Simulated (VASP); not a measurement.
# SbP in VASP: a series of runs

SbP is run at these levels: PBE+D3(BJ); tasks: single point.

Program: VASP 6.6.1. These are calculated values, not measurements. Logs are shortened: lines on timing, memory, paths and dates and some standing lists are left out, and cuts for length are marked.

## Step 1: The cell of the first run

The cell holds a slab with vacuum, 2 atoms: a = 3.419 Å, b = 3.419 Å, c = 28.000 Å, α = 90.00°, β = 90.00°, γ = 120.00°.

## Step 2: Single point, PBE+D3(BJ)

The input, INCAR:

```
SYSTEM = SbP
PREC = Accurate ; ENCUT = 400
EDIFF = 1E-6 ; ISMEAR = 0
SIGMA = 0.02 ; LREAL = .False.
LASPH = .True. ; NELM = 120
ALGO = Normal ; ISIF = 2
LWAVE = .False. ; LCHARG = .False.
LDIPOL = .True. ; IDIPOL = 3
DIPOL = 0.5 0.5 0.500 ; GGA = PE
IVDW = 12 ; NBANDS = 12
GGA_COMPAT = .False. ; NELMDL = -8
```

The input, KPOINTS:

```
Automatic mesh
0
Gamma
  9 9 1
  0 0 0
```

The input, POSCAR:

```
SbP
1.0
    3.4190000000      0.0000000000      0.0000000000
   -1.7095000000      2.9609408556      0.0000000000
    0.0000000000      0.0000000000     28.0000000000
P Sb
1 1
Direct
    0.3333333333      0.6666666667      0.5220714286
    0.6666666667      0.3333333333      0.4779285714
```

Potentials or basis: VASP PAW PBE potentials, release 64 (P, Sb).

The run is started by

```console
cat potpaw_PBE.64/P/POTCAR potpaw_PBE.64/Sb/POTCAR > POTCAR
mpirun -np 1 vasp_std > vasp.out
```

OUTCAR:

```text
SYSTEM = SbP
   PREC = Accurate
   ENCUT = 400
   EDIFF = 1E-6
   ISMEAR = 0
   LREAL = .False.
   LASPH = .True.
   NELM = 120
   ISIF = 2
   GGA = PE
   IVDW = 12
   NELMDL = -8
 IVDW          = 12

 ion  position               nearest neighbor table
   1  0.333  0.667  0.522-   2 2.33   2 2.33   2 2.33
   2  0.667  0.333  0.478-   1 2.33   1 2.33   1 2.33

  LATTYP: Found a hexagonal cell.
 ALAT       =     3.4190000000
 C/A-ratio  =     8.1895291021

  Lattice vectors:

 A1 = (   3.4190000000,   0.0000000000,   0.0000000000)
 A2 = (  -1.7095000000,   2.9609408556,   0.0000000000)
 A3 = (   0.0000000000,   0.0000000000,  28.0000000000)

Analysis of symmetry for initial positions (statically):
=====================================================================
 Subroutine PRICEL returns:
 Original cell was already a primitive cell.

 Routine SETGRP: Setting up the symmetry group for a
 hexagonal supercell.

 Subroutine GETGRP returns: Found  6 space group operations
 (whereof  6 operations were pure point group operations)
 out of a pool of 24 trial point group operations.

The static configuration has the point symmetry C_3v.

Analysis of symmetry for dynamics (positions and initial velocities):
=====================================================================
 Subroutine PRICEL returns:
 Original cell was already a primitive cell.

 Routine SETGRP: Setting up the symmetry group for a
 hexagonal supercell.

 Subroutine GETGRP returns: Found  6 space group operations
 (whereof  6 operations were pure point group operations)
 out of a pool of 24 trial point group operations.

The dynamic configuration has the point symmetry C_3v.

 Subroutine INISYM returns: Found  6 space group operations
 (whereof  6 operations are pure point group operations),
 and found     1 'primitive' translations

----------------------------------------------------------------------------------------

                                     Primitive cell

  volume of cell :     283.4568

  direct lattice vectors                    reciprocal lattice vectors
     3.419000000  0.000000000  0.000000000     0.292483182  0.168865244  0.000000000
    -1.709500000  2.960940856  0.000000000     0.000000000  0.337730488  0.000000000
     0.000000000  0.000000000 28.000000000     0.000000000  0.000000000  0.035714286

  length of vectors
     3.419000000  3.419000000 28.000000000     0.337730488  0.337730488  0.035714286

  position of ions in fractional coordinates (direct lattice)
     0.333333333  0.666666667  0.522071429
     0.666666667  0.333333333  0.477928571

  ion indices of the primitive-cell ions
   primitive index   ion index
                 1           1
                 2           2

----------------------------------------------------------------------------------------

 KPOINTS: Automatic mesh

Automatic generation of k-mesh.
 Grid dimensions read from file:
 generate k-points for:    9    9    1

 Generating k-lattice:

  Cartesian coordinates                     Fractional coordinates (reciprocal lattice)
     0.032498131  0.018762805  0.000000000     0.111111111  0.000000000  0.000000000
     0.000000000  0.037525610  0.000000000     0.000000000  0.111111111  0.000000000
     0.000000000  0.000000000  0.035714286     0.000000000  0.000000000  1.000000000

  Length of vectors
     0.037525610  0.037525610  0.035714286

  Shift w.r.t. Gamma in fractional coordinates (k-lattice)
     0.000000000  0.000000000  0.000000000

 Subroutine IBZKPT returns following result:
 ===========================================

 Found     12 irreducible k-points:

 Following reciprocal coordinates:
            Coordinates               Weight
  0.000000  0.000000  0.000000      1.000000
  0.111111  0.000000  0.000000      6.000000
  0.222222  0.000000  0.000000      6.000000
  0.333333  0.000000  0.000000      6.000000
  0.444444  0.000000  0.000000      6.000000
  0.111111  0.111111  0.000000      6.000000
  0.222222  0.111111  0.000000     12.000000
  0.333333  0.111111  0.000000     12.000000
  0.444444  0.111111  0.000000      6.000000
  0.222222  0.222222  0.000000      6.000000
  0.333333  0.222222  0.000000     12.000000
  0.333333  0.333333  0.000000      2.000000
   k-points           NKPTS =     12   k-points in BZ     NKDIM =     12   number of bands    NBANDS=     12
   number of dos      NEDOS =    301   number of ions     NIONS =      2
   total plane-waves  NPLWV = 110592
   dimension x,y,z NGX =    24 NGY =   24 NGZ =  192
   dimension x,y,z NGXF=    48 NGYF=   48 NGZF=  384
   ions per type =               1   1
   NGX,Y,Z   is equivalent  to a cutoff of  11.67, 11.67, 11.40 a.u.
   NGXF,Y,Z  is equivalent  to a cutoff of  23.34, 23.34, 22.80 a.u.
 SYSTEM =  SbP
   PREC   = accura    normal or accurate (medium, high low for compatibility)
   ISTART =      0    job   : 0-new  1-cont  2-samecut
   ICHARG =      2    charge: 1-file 2-atom 10-const
   ISPIN  =      1    spin polarized calculation?
   LNONCOLLINEAR =      F non collinear calculations
   LSORBIT =      F    spin-orbit coupling
   LASPH  =      T    aspherical Exc in radial PAW
   ENCUT  =  400.0 eV  29.40 Ry    5.42 a.u.   5.58  5.58 45.66*2*pi/ulx,y,z
   NELM   =    120;   NELMIN=  2; NELMDL= -8     # of ELM steps
   EDIFF  = 0.1E-05   stopping-criterion for ELM
   LREAL  =      F    real-space projection
   EDIFFG = 0.1E-04   stopping-criterion for IOM
   NSW    =      0    number of steps for IOM
   IBRION =     -1    ionic relax: 0-MD 1-quasi-New 2-CG
   NFREE  =      0    steps in history (QN), initial steepest desc. (CG)
   ISIF   =      2    stress and relaxation
   ISYM   =      2    0-nonsym 1-usesym 2-fastsym
   POTIM  = 0.5000    time-step for ionic-motion
   TEBEG  =    0.0;   TEEND  =   0.0 temperature during run
   PSTRESS=    0.0 pullay stress
   NELECT =      10.0000    total number of electrons
   NUPDOWN=      -1.0000    fix difference up-down
   EMIN   =  10.00;   EMAX   =-10.00  energy-range for DOS
   EFERMI =   0.00;   METHOD = LEGACY
   ISMEAR =     0;   SIGMA  =   0.02  broadening in eV -4-tet -1-fermi 0-gaus
   EFERMI_NEDOS =   21; number of points for ismear=-14 and -15
   IALGO  =     38    algorithm
   IMIX   =      4    mixing-type and parameters
     AMIX     =   0.40;   BMIX     =  1.00
     AMIX_MAG =   1.60;   BMIX_MAG =  1.00
  volume/ion in A,a.u.               =     141.73       956.43
  Fermi-wavevector in a.u.,A,eV,Ry     =   0.536924  1.014639  3.922383  0.288287
  Thomas-Fermi vector in A             =   1.562465
   LORBIT       =      0    0 simple, 1 ext, 2 COOP (PROOUT), +10 PAW based schemes
   GGA     = PE    functional components
   LHFCALC =     F    Hartree Fock is set to
   AEXX    =    0.0000 exact exchange contribution
   IVDW    =    12    specifies the selected vdW correction
   LEPSILON=     F    determine dielectric tensor
   LRPA    =     F    only Hartree local field effects (RPA)
 non-spin polarized calculation
 Gauss-broadening in eV      SIGMA  =   0.02
  energy-cutoff  :      400.00
  volume of cell :      283.46
 maximum number of plane-waves:      5215
 NGX is ok and might be reduce to    24
   NGX = 11   NGY = 11   NGZ = 91

 dipolmoment           0.000000      0.000000     -0.000003 electrons x Angstroem

 number of electron      10.0000002 magnetization

 dipolmoment           0.000000      0.000000      0.026561 electrons x Angstroem

 Free energy of the ion-electron system (eV)
  ---------------------------------------------------
  ext. energy  EPLUGINS =         0.00000000
  ---------------------------------------------------
  free energy    TOTEN  =        -8.08777762 eV

  energy without entropy =       -8.08777762  energy(sigma->0) =       -8.08777762

 E-fermi :  -3.6786     XC(G=0):  -2.0067

 val. band max:       -3.7663338921   @ k =   0.2222   0.1111   0.0000
 cond. band min:      -2.0351275226   @ k =   0.4444   0.0000   0.0000
 fundamental gap:      1.7312063695
 Fermi energy:        -3.6786098455

 k-point     1 :       0.0000    0.0000    0.0000
  band No.  band energies     occupation
      1     -18.3553      2.00000
      2     -10.1250      2.00000
      3      -4.2441      2.00000
      4      -4.0781      2.00000
      5      -4.0781      2.00000
      6      -0.3212      0.00000
      7       0.4026      0.00000
      8       0.4026      0.00000
      9       1.0662      0.00000
     10       1.7885      0.00000
     11       2.0557      0.00000
     12       2.3930      0.00000

 k-point     2 :       0.1111    0.0000    0.0000
  band No.  band energies     occupation
      1     -18.1523      2.00000
      2      -9.9809      2.00000
      3      -5.4933      2.00000
      4      -4.4990      2.00000
      5      -4.1139      2.00000
      6      -0.3547      0.00000
      7       0.9314      0.00000
      8       0.9592      0.00000
      9       1.3565      0.00000
     10       1.9888      0.00000
     11       2.2579      0.00000
     12       2.6041      0.00000

 k-point     3 :       0.2222    0.0000    0.0000
  band No.  band energies     occupation
      1     -17.5499      2.00000
      2      -9.7465      2.00000
      3      -7.6196      2.00000
      4      -5.2908      2.00000
      5      -3.8429      2.00000
      6      -1.3994      0.00000
      7       1.2350      0.00000
      8       1.8590      0.00000
      9       1.8923      0.00000
     10       2.6728      0.00000
     11       2.9345      0.00000
     12       3.2345      0.00000

 k-point     4 :       0.3333    0.0000    0.0000
  band No.  band energies     occupation
      1     -16.5812      2.00000
      2     -10.8644      2.00000
      3      -8.0065      2.00000
      4      -5.9615      2.00000
      5      -3.9939      2.00000
      6      -2.0205      0.00000
      7       0.1692      0.00000
      8       2.1002      0.00000
      9       2.8513      0.00000
     10       3.4101      0.00000
     11       3.8102      0.00000
     12       4.2480      0.00000

 k-point     5 :       0.4444    0.0000    0.0000
  band No.  band energies     occupation
      1     -15.4366      2.00000
      2     -12.5889      2.00000
      3      -7.1898      2.00000
      4      -6.3272      2.00000
      5      -4.9031      2.00000
      6      -2.0351      0.00000
      7      -0.1413      0.00000
      8       2.0046      0.00000
      9       2.5426      0.00000
     10       4.3447      0.00000
     11       5.0924      0.00000
     12       5.3839      0.00000

 k-point     6 :       0.1111    0.1111    0.0000
  band No.  band energies     occupation
      1     -17.7492      2.00000
      2      -9.7656      2.00000
      3      -6.9446      2.00000
      4      -5.4732      2.00000
      5      -3.9079      2.00000
      6      -0.2183      0.00000
      7       0.6632      0.00000
      8       1.5639      0.00000
      9       1.9379      0.00000
     10       2.4596      0.00000
     11       2.6933      0.00000
     12       3.0252      0.00000

 k-point     7 :       0.2222    0.1111    0.0000
  band No.  band energies     occupation
      1     -16.9592      2.00000
      2     -10.1091      2.00000
      3      -8.0241      2.00000
      4      -6.5494      2.00000
      5      -3.7663      2.00000
      6      -0.8635      0.00000
      7       0.9336      0.00000
      8       1.3257      0.00000
      9       2.4685      0.00000
     10       3.1479      0.00000
     11       3.3930      0.00000
     12       3.7674      0.00000

 k-point     8 :       0.3333    0.1111    0.0000
  band No.  band energies     occupation
      1     -15.8537      2.00000
      2     -11.7788      2.00000
      3      -7.6685      2.00000
      4      -6.9814      2.00000
      5      -4.3340      2.00000
      6      -1.1345      0.00000
      7       0.2077      0.00000
      8       1.1853      0.00000
      9       3.2523      0.00000
     10       3.8135      0.00000
     11       4.5829      0.00000
     12       4.8901      0.00000

 k-point     9 :       0.4444    0.1111    0.0000
  band No.  band energies     occupation
      1     -15.0036      2.00000
      2     -12.9163      2.00000
      3      -7.6472      2.00000
      4      -6.5265      2.00000
      5      -5.0792      2.00000
      6      -1.0286      0.00000
      7      -0.0921      0.00000
      8       1.3879      0.00000
      9       2.5119      0.00000
     10       5.2103      0.00000
     11       5.4793      0.00000
     12       5.9628      0.00000

 k-point    10 :       0.2222    0.2222    0.0000
  band No.  band energies     occupation
      1     -16.0111      2.00000
      2     -11.2279      2.00000
      3      -8.1355      2.00000
      4      -7.4065      2.00000
      5      -4.0072      2.00000
      6      -0.4998      0.00000
      7       0.1257      0.00000
      8       2.2342      0.00000
      9       2.7946      0.00000
     10       3.5703      0.00000
     11       4.3499      0.00000
     12       4.4630      0.00000

 k-point    11 :       0.3333    0.2222    0.0000
  band No.  band energies     occupation
      1     -14.8725      2.00000
      2     -12.5955      2.00000
      3      -8.9134      2.00000
      4      -6.4767      2.00000
      5      -4.7549      2.00000
      6      -1.2424      0.00000
      7       0.8156      0.00000
      8       1.9076      0.00000
      9       3.1769      0.00000
     10       4.8678      0.00000
     11       5.1034      0.00000
     12       5.4446      0.00000

 k-point    12 :       0.3333    0.3333    0.0000
  band No.  band energies     occupation
      1     -14.1159      2.00000
      2     -13.1915      2.00000
      3      -9.5816      2.00000
      4      -5.8592      2.00000
      5      -5.1203      2.00000
      6      -1.8166      0.00000
      7       1.3192      0.00000
      8       2.4695      0.00000
      9       4.2329      0.00000
     10       4.4005      0.00000
     11       4.9894      0.00000
     12       6.2597      0.00000

------------------------ aborting loop because EDIFF is reached ----------------------------------------

 vacuum level on the upper side and lower side of the slab       (xc-potential included)         0.225        -0.240

 Edisp (eV)   -0.52947

 E8    (eV) :    -0.2420

  FORCE on cell =-STRESS in cart. coord.  units (eV):
  Direction    XX          YY          ZZ          XY          YZ          ZX
  --------------------------------------------------------------------------------------
  -------------------------------------------------------------------------------------
  Total       8.33234     8.33234     6.46441     0.00000     0.00000     0.00000
  in kB      47.09671    47.09671    36.53864     0.00000     0.00000     0.00000
  external pressure =       43.58 kB  Pullay stress =        0.00 kB

 VOLUME and BASIS-vectors are now :
 -----------------------------------------------------------------------------
  energy-cutoff  :      400.00
  volume of cell :      283.46
      direct lattice vectors                 reciprocal lattice vectors
     3.419000000  0.000000000  0.000000000     0.292483182  0.168865244  0.000000000
    -1.709500000  2.960940856  0.000000000     0.000000000  0.337730488  0.000000000
     0.000000000  0.000000000 28.000000000     0.000000000  0.000000000  0.035714286

 POSITION                                       TOTAL-FORCE (eV/Angst)
 -----------------------------------------------------------------------------------
     -0.00000      1.97396     14.61800        -0.000000      0.000000      5.235063
      1.70950      0.98698     13.38200         0.000000     -0.000000     -5.235063
 -----------------------------------------------------------------------------------
    total drift:                                0.000000     -0.000000     -0.000096

  FREE ENERGIE OF THE ION-ELECTRON SYSTEM (eV)
  ---------------------------------------------------
  free  energy   TOTEN  =        -8.6172525349 eV

  energy  without entropy=       -8.6172525349  energy(sigma->0) =       -8.61725253

 vacuum level on the upper side and lower side of the slab         2.238         1.763
```

It took 61 s on 1 thread of Intel Xeon 8481C, shared host; peak memory 0.32 GiB.

Results:

```yaml
Free_energy: -8.6173 eV
Largest_force: 5.235 eV/Å
Band_gap_on_the_k_mesh: 1.73 eV (least direct gap 1.97 eV)
Dispersion_energy_per_atom: -0.265 eV
```

Forces on the atoms (eV/Å):
```
P    0.000  0.000  5.235
Sb   0.000  0.000 -5.235
```

Caveat: spin-orbit coupling is left out, which moves the levels of the heavy elements.

## Step 3: Single point, PBE+D3(BJ)

This run uses another cell than the first one.

The input, INCAR:

```
SYSTEM = SbP
ALGO = Normal ; DIPOL = 0.5 0.5 0.500
EDIFF = 1E-6 ; ENCUT = 400
GGA = PE ; GGA_COMPAT = .False.
IDIPOL = 3 ; ISIF = 2
ISMEAR = 0 ; IVDW = 12
LASPH = .True. ; LCHARG = .False.
LDIPOL = .True. ; LREAL = .False.
LWAVE = .False. ; NBANDS = 12
NELM = 120 ; NELMDL = -8
PREC = Accurate ; SIGMA = 0.02
```

The input, KPOINTS:

```
k-points
0
Gamma
  9 9 1
  0 0 0
```

The input, POSCAR:

```
SbP
1.0
    3.4900000000      0.0000000000      0.0000000000
   -1.7450000000      3.0224286592      0.0000000000
    0.0000000000      0.0000000000     28.0000000000
P Sb
1 1
Direct
    0.3333333333      0.6666666667      0.5331250000
    0.6666666667      0.3333333333      0.4668750000
```

Potentials or basis: VASP PAW PBE potentials, release 64 (P, Sb).

The run is started by

```console
cat potpaw_PBE.64/P/POTCAR potpaw_PBE.64/Sb/POTCAR > POTCAR
mpirun -np 1 vasp_std > vasp.out
```

Run time: 44 s. Hardware: 1 thread of Intel Xeon 8481C, shared host; peak memory 0.33 GiB.

Results (log left out):

```yaml
Free_energy: -8.9581 eV
Largest_force: 2.542 eV/Å
Band_gap_on_the_k_mesh: zero (bands 5 and 6 overlap by 1.08 eV)
Dispersion_energy_per_atom: -0.242 eV
```

Forces on the atoms (eV/Å):
```
P    0.000  0.000 -2.542
Sb   0.000  0.000  2.542
```

Levels at points of the mesh, in eV from the Fermi level:
| k point | band 2 | band 3 | band 4 | band 5 | band 6 | band 7 | band 8 | band 9 |
| --- | --- | --- | --- | --- | --- | --- | --- | --- |
| (0.00, 0.00, 0.00) | -8.70 | -2.92 | 0.58 | 0.58 | 1.88 | 3.45 | 3.63 | 3.63 |

Caveat: spin-orbit coupling is left out, which moves the levels of the heavy elements.

[end of part 1 of 2]

The gap in the log of VASP goes by the Fermi energy; the results here count the filled bands.